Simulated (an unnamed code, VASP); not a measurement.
# One calculation of MnAl3, two programs

```
CELL_PARAMETERS angstrom
0.00000 3.00783 3.00783
3.00783 0.00000 3.00783
3.00783 3.00783 0.00000
ATOMIC_POSITIONS crystal
Al 0.25000 0.25000 0.25000
Al 0.75000 0.75000 0.75000
Al 0.50000 0.50000 0.50000
Mn 0.00000 0.00000 0.00000
```

Alike in both runs: task relaxation of cell and atoms; functional PBEsol; k mesh 12 × 12 × 12; occupations gaussian, width 0.1 eV; no spin polarisation.

```csv
,VASP,unnamed code
version,VASP 6.6.1,unnamed code
potentials or method,"VASP PAW PBE potentials, release 64 (Al, Mn_pv)","scalar-relativistic, plane waves, PAW"
plane-wave cutoff (eV),600,420
valence electrons in the cell,22,24
```

|  | VASP | unnamed code | unnamed code less VASP |
| --- | --- | --- | --- |
| gap on the k mesh at the Fermi level, each at its own relaxed structure (eV) | none | none | - |
| relaxed volume (Å³/atom) | 13.43 | 13.42 | -0.009 |
| relaxed length of the cell vector where the two differ most in proportion (Å) | 4.236 | 4.235 | -0.0010 |

VASP's potentials were made for PBE, not for PBEsol. A gap of «none» marks a metal or a gap that the smearing closes. VASP's potentials hold 22 valence electrons a cell and the unnamed code's 24, so a difference there can come from the potentials and not from the codes.

How long it took:

|  | VASP | unnamed code |
| --- | --- | --- |
| wall time | not given | 15 s |
| run on | 1 core | 1 thread |
| processor | Intel Xeon 6975P-C (Granite Rapids) | Arm Neoverse V1 |
| launch command | `mpirun -np 1 vasp_std > vasp.out` | `dft run input.yaml --threads 1 --pin off --max-ram 2560MiB --backend cpu --events-out ev --progress --plain --runs-dir out` |

Each time is that of a single run on a shared host, so it is rough. The unnamed code's time covers its whole relaxation, of 4 steps. The unnamed code was a development build.
